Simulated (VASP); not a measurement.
Input of a VASP 6.6.1 run:

File INCAR:

```
SYSTEM = AlNi
PREC = Accurate
ENCUT = 600
EDIFF = 1E-7
ISMEAR = 0
SIGMA = 0.1
LREAL = .False.
LASPH = .True.
NELM = 120
ALGO = Normal
ISIF = 3
LWAVE = .False.
LCHARG = .False.
GGA = CA
IBRION = 2
NSW = 100
EDIFFG = -0.002
GGA_COMPAT = .False.
NELMIN = 4
```

The input KPOINTS:

```
regular mesh
0
Gamma
  14 14 14
  0 0 0
```

Contents of POSCAR:

```
AlNi
1.0
    2.8600000000      0.0000000000      0.0000000000
    0.0000000000      2.8600000000      0.0000000000
    0.0000000000      0.0000000000      2.8600000000
Ni Al
1 1
Direct
    0.0000000000      0.0000000000      0.0000000000
    0.5000000000      0.5000000000      0.5000000000
```

Potentials or basis: VASP PAW LDA potentials, release 64 (Ni, Al).

The run is started by

```console
$ cat potpaw_LDA.64/Ni/POTCAR potpaw_LDA.64/Al/POTCAR > POTCAR
$ mpirun -np 1 vasp_std > vasp.out
```

**Question.** Estimate the space group after relaxing (to 0.1 Å).

**Answer.** Pm-3m (No. 221).

**Question.** What does it give for the relaxed volume?

**Answer.** 11.38 Å³/atom.

Step by step:
| step | energy change (eV) | largest force (eV/Å) | pressure (GPa) | volume (Å³) |
| --- | --- | --- | --- | --- |
| 1 | 0.0000 | 0.0000 | -4.80 | 23.39 |
| 2 | -0.0021 | 0.0000 | 4.62 | 22.23 |
| 3 | -0.0096 | 0.0000 | -0.04 | 22.77 |
| 4 | -0.0096 | 0.0000 | 0.07 | 22.75 |
| 5 | -0.0096 | 0.0000 | -0.04 | 22.77 |
| 6 | -0.0096 | 0.0000 | 0.00 | 22.76 |

Spin polarisation is off, so any magnetic state and its effect on volume and gap are missing.

Cost: the LDA cell relaxation behind this (2 atoms in its input) took 54 s (wall time) on one MPI rank of Intel Xeon 8481C. The host was shared with other jobs.
